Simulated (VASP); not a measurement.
# HfZrSe3 (R3m) in VASP: single point with PBE

Aim: the single point of HfZrSe3 with PBE.

Everything below comes from runs of VASP 6.6.1. Logs are shortened: lines on timing, memory, paths and dates and some standing lists are left out, and cuts for length are marked.

### Step 1. The cell of the first run

It takes space group R3m (No. 160, trigonal). Conventional cell: a = 3.882 Å, b = 3.882 Å, c = 29.867 Å, α = 90.00°, β = 90.00°, γ = 120.00°. Zr (site symmetry 3m) has 6 Se at 2.69 to 2.77 Å and 1 Hf at 3.22 Å within 3.5 Å. Within 3.5 Å of Hf (site symmetry 3m) lie 6 Se at 2.67 to 2.75 Å and 1 Zr at 3.22 Å. Within 3.5 Å of Se (site symmetry 3m) lie 3 Hf at 2.67 Å. Se (site symmetry 3m) has 3 Hf at 2.75 Å and 3 Zr at 2.77 Å within 3.6 Å. Se (site symmetry 3m) has 3 Zr at 2.69 Å within 3.5 Å.

### Step 2. Single point, PBE

File INCAR:

```
SYSTEM = HfZrSe3
ALGO = Normal
EDIFF = 1E-6
ENCUT = 500
GGA = PE
GGA_COMPAT = .False.
ISIF = 2
ISMEAR = 0
LASPH = .True.
LCHARG = .False.
LREAL = .False.
LWAVE = .False.
NBANDS = 28
NELM = 120
PREC = Accurate
SIGMA = 0.15
```

File KPOINTS:

```
k-points
0
Gamma
  4 4 4
  0 0 0
```

File POSCAR:

```
HfZrSe3
1.0
    1.9411659282      1.1207326712      9.9555802035
   -1.9411659282      1.1207326712      9.9555802035
    0.0000000000     -2.2414653424      9.9555802035
Zr Hf Se
1 1 3
Direct
    0.5030055123      0.5030055123      0.5030055123
    0.6106618100      0.6106618100      0.6106618100
   -0.0073164763     -0.0073164763     -0.0073164763
    0.2241725460      0.2241725460      0.2241725460
    0.7864766081      0.7864766081      0.7864766081
```

Potentials or basis: VASP PAW PBE potentials, release 64 (Zr_sv, Hf_pv, Se).

The run is started by

```bash
> cat potpaw_PBE.64/Zr_sv/POTCAR potpaw_PBE.64/Hf_pv/POTCAR potpaw_PBE.64/Se/POTCAR > POTCAR
> mpirun -np 1 vasp_std > vasp.out
```

OUTCAR:

```text
SYSTEM = HfZrSe3
   EDIFF = 1E-6
   ENCUT = 500
   GGA = PE
   ISIF = 2
   ISMEAR = 0
   LASPH = .True.
   LREAL = .False.
   NELM = 120
   PREC = Accurate

 ion  position               nearest neighbor table
   1  0.503  0.503  0.503-   5 2.69   5 2.69   5 2.69   4 2.77   4 2.77   4 2.77   2 3.22
   2  0.611  0.611  0.611-   3 2.67   3 2.67   3 2.67   4 2.75   4 2.75   4 2.75   1 3.22
   3  0.993  0.993  0.993-   2 2.67   2 2.67   2 2.67
   4  0.224  0.224  0.224-   2 2.75   2 2.75   2 2.75   1 2.77   1 2.77   1 2.77
   5  0.786  0.786  0.786-   1 2.69   1 2.69   1 2.69

  LATTYP: Found a trigonal (rhomboedric) cell.
 ALAT       =    10.2047902511
 COS(alpha) =     0.9276319034

  Lattice vectors:

 A1 = (   1.9411659282,   1.1207326712,   9.9555802035)
 A2 = (  -1.9411659282,   1.1207326712,   9.9555802035)
 A3 = (   0.0000000000,  -2.2414653424,   9.9555802035)

Analysis of symmetry for initial positions (statically):
=====================================================================
 Subroutine PRICEL returns:
 Original cell was already a primitive cell.

 Routine SETGRP: Setting up the symmetry group for a
 trigonal (rhombohedral) supercell.

 Subroutine GETGRP returns: Found  6 space group operations
 (whereof  6 operations were pure point group operations)
 out of a pool of 12 trial point group operations.

The static configuration has the point symmetry C_3v.

Analysis of symmetry for dynamics (positions and initial velocities):
=====================================================================
 Subroutine PRICEL returns:
 Original cell was already a primitive cell.

 Routine SETGRP: Setting up the symmetry group for a
 trigonal (rhombohedral) supercell.

 Subroutine GETGRP returns: Found  6 space group operations
 (whereof  6 operations were pure point group operations)
 out of a pool of 12 trial point group operations.

The dynamic configuration has the point symmetry C_3v.

 Subroutine INISYM returns: Found  6 space group operations
 (whereof  6 operations are pure point group operations),
 and found     1 'primitive' translations

----------------------------------------------------------------------------------------

                                     Primitive cell

  volume of cell :     129.9519

  direct lattice vectors                    reciprocal lattice vectors
     1.941165928  1.120732671  9.955580204     0.257577156  0.148712241  0.033482060
    -1.941165928  1.120732671  9.955580204    -0.257577156  0.148712241  0.033482060
     0.000000000 -2.241465342  9.955580204     0.000000000 -0.297424481  0.033482060

  length of vectors
    10.204790251 10.204790251 10.204790251     0.299303141  0.299303141  0.299303141

  position of ions in fractional coordinates (direct lattice)
     0.503005512  0.503005512  0.503005512
     0.610661810  0.610661810  0.610661810
     0.992683524  0.992683524  0.992683524
     0.224172546  0.224172546  0.224172546
     0.786476608  0.786476608  0.786476608

  ion indices of the primitive-cell ions
   primitive index   ion index
                 1           1
                 2           2
                 3           3
                 4           4
                 5           5

----------------------------------------------------------------------------------------

 KPOINTS: k-points

Automatic generation of k-mesh.
 Grid dimensions read from file:
 generate k-points for:    4    4    4

 Generating k-lattice:

  Cartesian coordinates                     Fractional coordinates (reciprocal lattice)
     0.064394289  0.037178060  0.008370515     0.250000000  0.000000000  0.000000000
    -0.064394289  0.037178060  0.008370515     0.000000000  0.250000000  0.000000000
     0.000000000 -0.074356120  0.008370515     0.000000000  0.000000000  0.250000000

  Length of vectors
     0.074825785  0.074825785  0.074825785

  Shift w.r.t. Gamma in fractional coordinates (k-lattice)
     0.000000000  0.000000000  0.000000000

 Subroutine IBZKPT returns following result:
 ===========================================

 Found     13 irreducible k-points:

 Following reciprocal coordinates:
            Coordinates               Weight
  0.000000  0.000000  0.000000      1.000000
  0.250000  0.000000 -0.000000      6.000000
  0.500000  0.000000 -0.000000      3.000000
  0.250000  0.250000 -0.000000      6.000000
  0.500000  0.250000 -0.000000     12.000000
 -0.250000  0.250000  0.000000      6.000000
  0.500000  0.500000 -0.000000      3.000000
  0.250000  0.250000  0.250000      2.000000
  0.500000  0.250000  0.250000      6.000000
 -0.250000  0.250000  0.250000      6.000000
  0.500000  0.500000  0.250000      6.000000
 -0.250000  0.500000  0.250000      6.000000
  0.500000  0.500000  0.500000      1.000000
   k-points           NKPTS =     13   k-points in BZ     NKDIM =     13   number of bands    NBANDS=     28
   number of dos      NEDOS =    301   number of ions     NIONS =      5
   total plane-waves  NPLWV = 512000
   dimension x,y,z NGX =    80 NGY =   80 NGZ =   80
   dimension x,y,z NGXF=   160 NGYF=  160 NGZF=  160
   ions per type =               1   1   3
   NGX,Y,Z   is equivalent  to a cutoff of  13.03, 13.03, 13.03 a.u.
   NGXF,Y,Z  is equivalent  to a cutoff of  26.07, 26.07, 26.07 a.u.
 SYSTEM =  HfZrSe3
   PREC   = accura    normal or accurate (medium, high low for compatibility)
   ISTART =      0    job   : 0-new  1-cont  2-samecut
   ICHARG =      2    charge: 1-file 2-atom 10-const
   ISPIN  =      1    spin polarized calculation?
   LNONCOLLINEAR =      F non collinear calculations
   LSORBIT =      F    spin-orbit coupling
   LASPH  =      T    aspherical Exc in radial PAW
   ENCUT  =  500.0 eV  36.75 Ry    6.06 a.u.  18.61 18.61 18.61*2*pi/ulx,y,z
   NELM   =    120;   NELMIN=  2; NELMDL= -5     # of ELM steps
   EDIFF  = 0.1E-05   stopping-criterion for ELM
   LREAL  =      F    real-space projection
   EDIFFG = 0.1E-04   stopping-criterion for IOM
   NSW    =      0    number of steps for IOM
   IBRION =     -1    ionic relax: 0-MD 1-quasi-New 2-CG
   NFREE  =      0    steps in history (QN), initial steepest desc. (CG)
   ISIF   =      2    stress and relaxation
   ISYM   =      2    0-nonsym 1-usesym 2-fastsym
   POTIM  = 0.5000    time-step for ionic-motion
   TEBEG  =    0.0;   TEEND  =   0.0 temperature during run
   PSTRESS=    0.0 pullay stress
   NELECT =      40.0000    total number of electrons
   NUPDOWN=      -1.0000    fix difference up-down
   EMIN   =  10.00;   EMAX   =-10.00  energy-range for DOS
   EFERMI =   0.00;   METHOD = LEGACY
   ISMEAR =     0;   SIGMA  =   0.15  broadening in eV -4-tet -1-fermi 0-gaus
   EFERMI_NEDOS =   21; number of points for ismear=-14 and -15
   IALGO  =     38    algorithm
   IMIX   =      4    mixing-type and parameters
     AMIX     =   0.40;   BMIX     =  1.00
     AMIX_MAG =   1.60;   BMIX_MAG =  1.00
  volume/ion in A,a.u.               =      25.99       175.39
  Fermi-wavevector in a.u.,A,eV,Ry     =   1.105352  2.088813 16.623644  1.221803
  Thomas-Fermi vector in A             =   2.241838
   LORBIT       =      0    0 simple, 1 ext, 2 COOP (PROOUT), +10 PAW based schemes
   GGA     = PE    functional components
   LHFCALC =     F    Hartree Fock is set to
   AEXX    =    0.0000 exact exchange contribution
   IVDW    =     0    specifies the selected vdW correction
   LEPSILON=     F    determine dielectric tensor
   LRPA    =     F    only Hartree local field effects (RPA)
 non-spin polarized calculation
 Gauss-broadening in eV      SIGMA  =   0.15
  energy-cutoff  :      500.00
  volume of cell :      129.95
 maximum number of plane-waves:      3321
 NGX is ok and might be reduce to    80

 number of electron      40.0000000 magnetization

 Free energy of the ion-electron system (eV)
  ---------------------------------------------------
  ext. energy  EPLUGINS =         0.00000000
  ---------------------------------------------------
  free energy    TOTEN  =       -35.26936356 eV

  energy without entropy =      -35.23652507  energy(sigma->0) =      -35.25294432

 E-fermi :   4.6346     XC(G=0):  -9.3616

 val. band max:        4.5945936623   @ k =  -0.2500   0.2500   0.0000
 cond. band min:       5.1111548255   @ k =   0.5000   0.5000  -0.0000
 fundamental gap:      0.5165611632
 Fermi energy:         4.6346458748

 k-point     1 :       0.0000    0.0000    0.0000
  band No.  band energies     occupation
      1     -45.1517      2.00000
      2     -27.2208      2.00000
      3     -27.2208      2.00000
      4     -27.0891      2.00000
      5     -23.2026      2.00000
      6     -23.2026      2.00000
[... 20 lines left out ...]
     27       7.3459      0.00000
     28       7.3992      0.00000

 k-point     2 :       0.2500    0.0000   -0.0000
  band No.  band energies     occupation
      1     -45.1471      2.00000
      2     -27.2696      2.00000
      3     -27.2317      2.00000
      4     -27.0785      2.00000
      5     -23.2802      2.00000
      6     -23.2192      2.00000
[... 20 lines left out ...]
     27       7.8504      0.00000
     28       8.1924      0.00000

 k-point     3 :       0.5000    0.0000   -0.0000
  band No.  band energies     occupation
      1     -45.1425      2.00000
      2     -27.3178      2.00000
      3     -27.2426      2.00000
      4     -27.0678      2.00000
      5     -23.3562      2.00000
      6     -23.2357      2.00000
[... 20 lines left out ...]
     27       7.6021      0.00000
     28       8.5463      0.00000

 k-point     4 :       0.2500    0.2500   -0.0000
  band No.  band energies     occupation
      1     -45.1471      2.00000
      2     -27.2696      2.00000
      3     -27.2317      2.00000
      4     -27.0785      2.00000
      5     -23.2802      2.00000
      6     -23.2192      2.00000
[... 237 lines left out ...]
     27       7.7979      0.00000
     28       7.9166      0.00000

 k-point    12 :      -0.2500    0.5000    0.2500
  band No.  band energies     occupation
      1     -45.1424      2.00000
      2     -27.2992      2.00000
      3     -27.2615      2.00000
      4     -27.0679      2.00000
      5     -23.3263      2.00000
      6     -23.2661      2.00000
[... 20 lines left out ...]
     27       7.6664      0.00000
     28       8.9246      0.00000

 k-point    13 :       0.5000    0.5000    0.5000
  band No.  band energies     occupation
      1     -45.1517      2.00000
      2     -27.2208      2.00000
      3     -27.2208      2.00000
      4     -27.0891      2.00000
      5     -23.2026      2.00000
      6     -23.2026      2.00000
[... 20 lines left out ...]
     27       7.3855      0.00000
     28       8.1372      0.00000

------------------------ aborting loop because EDIFF is reached ----------------------------------------

  FORCE on cell =-STRESS in cart. coord.  units (eV):
  Direction    XX          YY          ZZ          XY          YZ          ZX
  --------------------------------------------------------------------------------------
  -------------------------------------------------------------------------------------
  Total        0.2720636      0.2720636     -0.1293834      0.0000000      0.0000000      0.0000000
  in kB        3.3542734      3.3542734     -1.5951690      0.0000000      0.0000000      0.0000000
  external PRESSURE =       1.7044593 kB  Pullay stress =       0.0000000 kB

 VOLUME and BASIS-vectors are now :
 -----------------------------------------------------------------------------
  energy-cutoff  :      500.00
  volume of cell :      129.95
      direct lattice vectors                 reciprocal lattice vectors
     1.941165928  1.120732671  9.955580204     0.257577156  0.148712241  0.033482060
    -1.941165928  1.120732671  9.955580204    -0.257577156  0.148712241  0.033482060
     0.000000000 -2.241465342  9.955580204     0.000000000 -0.297424481  0.033482060

 POSITION                                       TOTAL-FORCE (eV/Angst)
 -----------------------------------------------------------------------------------
      0.00000      0.00000     15.02314         0.000000     -0.000000     -0.012555
      0.00000      0.00000     18.23848         0.000000     -0.000000      0.002053
      0.00000      0.00000     29.64822         0.000000      0.000000     -0.053473
      0.00000      0.00000      6.69530         0.000000     -0.000000      0.061165
      0.00000      0.00000     23.48949         0.000000     -0.000000      0.002810
 -----------------------------------------------------------------------------------
    total drift:                               -0.000000     -0.000000     -0.000127

  FREE ENERGIE OF THE ION-ELECTRON SYSTEM (eV)
  ---------------------------------------------------
  free  energy   TOTEN  =       -35.2693635642 eV

  energy  without entropy=      -35.2365250704  energy(sigma->0) =      -35.25294432
```

It took 6.4 min on 1 thread of Intel Xeon (Emerald Rapids), shared host; peak memory 0.94 GiB.

What came out:

- Free energy: -35.2694 eV
- Pressure: 0.2 GPa
- Largest force: 0.061 eV/Å
- Band gap on the k mesh: zero (bands 20 and 21 overlap by 0.07 eV)

Forces in eV/Å, atoms in the order of the input:
```
Zr   0.000  0.000 -0.013
Hf   0.000  0.000  0.002
Se   0.000  0.000 -0.053
Se   0.000  0.000  0.061
Se   0.000  0.000  0.003
```

Levels at points of the mesh, in eV from the Fermi level:
```
           k point  band 18  band 19  band 20  band 21  band 22  band 23
(0.00, 0.00, 0.00)    -1.59    -1.59    -0.57    -0.11    -0.11     0.96
(0.50, 0.00, 0.00)    -2.87    -2.45    -1.06     0.52     1.70     1.71
(0.50, 0.50, 0.00)    -2.83    -2.49    -1.00     0.48     1.71     1.71
(0.50, 0.50, 0.50)    -1.61    -1.61    -0.40    -0.11    -0.11     0.97
```

Caveat: the k points lie up to 0.47 Å⁻¹ apart; spin-orbit coupling is left out, which moves the levels of the heavy elements.

The gap in the log of VASP goes by the Fermi energy; the results here count the filled bands.